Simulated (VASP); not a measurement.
A run of VASP 6.6.1 is set up as follows.

INCAR

```
PREC     = Accurate       # precision mode
ENCUT    = 520            # plane-wave cutoff, eV
EDIFF    = 1E-6           # SCF threshold, eV
ISMEAR   = 0              # smearing method
SIGMA    = 0.05           # smearing width, eV
LREAL    = Auto         
LASPH    = True           # aspherical terms in the spheres
NELM     = 150            # most SCF steps
ALGO     = Normal         # electronic algorithm
ISIF     = 2              # what is computed and relaxed
LWAVE    = False          # write WAVECAR
LCHARG   = False          # write CHGCAR
ISPIN    = 2              # spin polarisation
MAGMOM   = 0 0 0 0 0 0 0 0 0 0 0 0 0 0 0 0 0 0 0 0 0 0 0 0 0 0 0 0 0 0 0 0 0 0 0 0 0 0 0 0 0 0 0 0 0 0 0 0 0 0 0 0 0 0 0 0 0 0 0 0 0 0 0 # initial moments
LORBIT   = 11             # projections on sites
NBANDS   = 168            # bands
NELECT   = 255.0
```

Contents of KPOINTS:

```
regular mesh
0
Gamma
  1 1 1
```

The input POSCAR:

```
Si62As
1.0
   10.8600000000      0.0000000000      0.0000000000
    0.0000000000     10.8600000000      0.0000000000
    0.0000000000      0.0000000000     10.8600000000
Si As
62 1
Direct
    0.5005121547     -0.0002023020     -0.0014149171
    0.6198810313      0.1290228361      0.1268689687
    0.7513723757      0.2532629834      0.0066742173
    0.8742045120      0.3844077348      0.1339816759
    0.7508271639      0.0025390424      0.2453916206
    0.8744265193      0.1251541436      0.3742298343
    0.0067526703     -0.0014557090     -0.0061464088
    0.1238209945      0.1262588398      0.1257681400
    0.2506723757      0.2497359116      0.0005351750
    0.3739465930      0.3766331492      0.1263219153
    0.5017730203      0.4934042357     -0.0055757827
    0.6203763352      0.6242569982      0.1199811234
    0.7496283610      0.7504812155     -0.0006225599
    0.8756416206      0.8806627072      0.1195384899
    0.2493063536      0.0020860958      0.2526673112
    0.3846028545      0.1150161142      0.3800212707
    0.4976508287      0.2515828729      0.2540725599
    0.6271730203      0.3776733886      0.3755644567
    0.7448148250      0.5141641805      0.2550171271
    0.5198534070     -0.0198838858      0.4929254144
    0.6269382136      0.1200650092      0.6216633517
    0.7512083794      0.2509208103      0.5001004604
    0.8778784530      0.3785467772      0.6222026703
    0.7521461326      0.0015571823      0.7527513812
    0.8760411602      0.1277476059      0.8797359116
    0.0001245856      0.5002022099      0.0012188766
    0.1140443831      0.6260697974      0.1357461326
    0.2449662063      0.7479189687      0.0078868324
    0.3717362799      0.8791526703      0.1261699816
   -0.0002218232      0.2524770718      0.2519793738
    0.1297554328      0.3701645488      0.3787339779
    0.2472666667      0.5004661142      0.2523779926
    0.3749917127      0.6258764273      0.3744132597
    0.4981825967      0.7488550645      0.2456638122
    0.6495032228      0.8510631676      0.3604715470
   -0.0009952118     -0.0014453959      0.4985721915
    0.1224267035      0.1248918048      0.6276897790
    0.2559930018      0.2436498158      0.5026687845
    0.3759773481      0.3770699816      0.6268224678
    0.5020733886      0.5020558011      0.4989869245
    0.6188971455      0.6242609576      0.6336351750
    0.8763791897      0.8783513812      0.6302082873
    0.2524506446     -0.0010073665      0.7471626151
    0.3750758748      0.1246765193      0.8743145488
    0.5010022099      0.2467563536      0.7469290976
    0.6292667587      0.3696415285      0.8712248619
    0.7505437385      0.5011726519      0.7488122468
    0.8747384899      0.6250012891      0.8755773481
   -0.0149288214      0.7568569061      0.2557034991
    0.1233053407      0.8737785451      0.3750613260
    0.0010184162      0.4992423573      0.4931170350
    0.1221571823      0.6219049724      0.6220858195
    0.2491624309      0.7491503683      0.5000532228
    0.3796086556      0.8734005525      0.6220111418
   -0.0032267956      0.2524484346      0.7515288214
    0.1252432781      0.3748849908      0.8757325046
    0.2479419890      0.5022478821      0.7508397790
    0.3702988029      0.6229516575      0.8813728361
    0.4956008287      0.7482267035      0.7554262431
    0.6256116022      0.8743186004      0.8741883057
   -0.0011217311      0.7484912523      0.7484517495
    0.1299065378      0.8702275322      0.8712936464
    0.8217760589      0.6789816759      0.3914430939
```

Potentials or basis: VASP PAW LDA potentials, release 64 (Si, As).

The run is started by

```console
$ cat potpaw_LDA.64/Si/POTCAR potpaw_LDA.64/As/POTCAR > POTCAR
$ mpirun -np 1 vasp_gam > vasp.out
```

Predict the net moment.

0.00 μB per cell.

Predict the largest force.

0.079 eV/Å.

Forces in eV/Å, atoms in the order of the input:
```
Si  -0.008 -0.001  0.005
Si   0.008 -0.010 -0.001
Si   0.001  0.012  0.010
Si   0.012  0.012  0.014
Si   0.000 -0.007  0.008
Si  -0.008  0.008 -0.006
Si  -0.011  0.003 -0.007
Si  -0.001 -0.006  0.002
Si  -0.002  0.001  0.006
Si   0.000 -0.001  0.001
Si  -0.008  0.001 -0.015
Si  -0.005 -0.002 -0.009
Si  -0.001  0.004  0.001
Si  -0.001 -0.006 -0.002
Si  -0.006  0.010  0.024
Si   0.008  0.001  0.015
Si  -0.002 -0.003  0.004
Si   0.004 -0.008 -0.004
Si  -0.005  0.004 -0.012
Si   0.009 -0.015 -0.020
Si   0.000  0.000 -0.003
Si   0.001 -0.001  0.004
Si  -0.003 -0.001  0.003
Si  -0.010  0.027  0.039
Si   0.004  0.023  0.011
Si  -0.004 -0.008 -0.009
Si   0.010 -0.014 -0.012
Si   0.015  0.007 -0.007
Si  -0.005  0.002  0.006
Si   0.002  0.002  0.003
Si   0.000 -0.002  0.001
Si  -0.002  0.001  0.007
Si  -0.005  0.007 -0.006
Si  -0.001  0.004 -0.002
Si  -0.019  0.004 -0.014
Si  -0.018 -0.010 -0.001
Si  -0.005 -0.015 -0.015
Si  -0.002  0.007  0.006
Si   0.005  0.010  0.002
Si  -0.004 -0.002 -0.006
Si  -0.008 -0.020 -0.006
Si   0.007  0.040  0.047
Si   0.006  0.001 -0.001
Si   0.003  0.002  0.002
Si   0.000 -0.003 -0.001
Si   0.001  0.000  0.001
Si   0.018  0.000  0.013
Si   0.003  0.007  0.001
Si   0.030 -0.010 -0.035
Si  -0.008 -0.014  0.003
Si  -0.027  0.015 -0.027
Si  -0.001  0.004  0.003
Si   0.003 -0.002  0.002
Si  -0.001  0.003 -0.001
Si  -0.004 -0.002 -0.004
Si   0.004 -0.007 -0.006
Si  -0.002  0.009  0.006
Si   0.005  0.007 -0.007
Si   0.006  0.010  0.002
Si   0.005 -0.001  0.002
Si  -0.008  0.000  0.005
Si   0.003 -0.002 -0.002
As   0.022 -0.074 -0.018
```

Caveat: the k points lie up to 0.58 Å⁻¹ apart; the cell carries a net charge on a neutralising background, which shifts energy and pressure; no moment was typed at the start, so none could form.

Time and hardware: the LDA single point behind this (63 atoms in its input) took 10 min of wall time on one MPI rank of Intel Xeon Platinum 8259CL (Skylake/Cascade Lake). The host was shared with other jobs.
